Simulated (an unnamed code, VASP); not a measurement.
# Two plane-wave programs on MnFe2N2

File INCAR:

```
ALGO = Normal
EDIFF = 1E-6
ENCUT = 520
GGA = PE
ISIF = 2
ISMEAR = 0
ISPIN = 2
LASPH = True
LCHARG = True
LELF = True
LMAXMIX = 4
LORBIT = 11
LREAL = False
LVHAR = True
LWAVE = False
MAGMOM = 5 0 0 0 0
NBANDS = 32
NELM = 150
PREC = Accurate
SIGMA = 0.1
```

Contents of KPOINTS:

```
k-points
0
Gamma
  12 12 6
```

POSCAR

```
MnFe2N2
1.0
    2.8941413859      0.0000000000      0.0000000000
   -1.4470706929      2.5063999623      0.0000000000
    0.0000000000      0.0000000000      6.2943681112
Mn Fe N
1 2 2
Direct
    0.0000000000      0.0000000000      0.5000000000
    0.6666666667      0.3333333333      0.1671980000
    0.3333333333      0.6666666667      0.8328020000
    0.6666666667      0.3333333333      0.7068130000
    0.3333333333      0.6666666667      0.2931870000
```

Input for the unnamed code:

```yaml
crystal:
  lattice:
    - [2.8941413859, 0.0, 0.0]
    - [-1.4470706929, 2.5063999623, 0.0]
    - [0.0, 0.0, 6.2943681112]
  atoms:
    - { symbol: Mn, position: [0.0, 0.0, 0.5], spin: 5.0 }
    - { symbol: Fe, position: [0.6666666667, 0.3333333333, 0.167198] }
    - { symbol: Fe, position: [0.3333333333, 0.6666666667, 0.832802] }
    - { symbol: "N", position: [0.6666666667, 0.3333333333, 0.706813] }
    - { symbol: "N", position: [0.3333333333, 0.6666666667, 0.293187] }
basis:
  ecutwfc: 420
kpoints:
  mp_grid: { grid: [12, 12, 6] }
hamiltonian:
  xc: pbe
scf:
  occupations: { method: gaussian, width: 0.1 }
  lower_state_search: "off"
output:
  forces: true
  stress: true
  eigenvalues: true
  populations: true
magnetization:
  spin_polarized: true
```

Alike in both runs: task single point; functional PBE; k mesh 12 × 12 × 6; occupations gaussian, width 0.1 eV; collinear spin.

|  | VASP | unnamed code |
| --- | --- | --- |
| version | VASP 6.6.1 | unnamed code |
| potentials or method | VASP PAW PBE potentials, release 64 (Mn_pv, Fe, N) | scalar-relativistic, plane waves, PAW |
| plane-wave cutoff (eV) | 520 | 420 |
| valence electrons in the cell | 39 | 57 |

```csv
,VASP,unnamed code,unnamed code less VASP
gap on the k mesh at the Fermi level (eV),none,none,-
pressure (GPa),0.0,-1.7,-1.72
"traceless stress, the component that is largest in VASP (GPa)",-1.00,-0.18,+0.815
rms of the force components (eV/Å),0.044,0.028,-0.0161
net moment per atom (μB),0.55,0.55,-0.001
size of the moment on the site where the two differ most (μB),2.60,2.42,-0.188
```

Site moments also hang on the region over which each program counts them. Atom by atom the forces differ by 0.057 eV/Å (rms over components). A gap of «none» marks a metal or a gap that the smearing closes. The functional is the same, so the differences come from potentials, cutoffs and numerics. VASP's potentials hold 39 valence electrons a cell and the unnamed code's 57, so a difference there can come from the potentials and not from the codes.

Time and hardware:

- unnamed code: 26 s of wall time on 1 thread of an Arm Neoverse V2, started by `dft run input.yaml --threads 1 --pin off --max-ram 2560MiB --backend cpu --events-out ev --progress --plain --runs-dir out`.

Each time is that of a single run on a shared host, so it is rough. A time includes anything else that the run computed. The unnamed code was a development build.
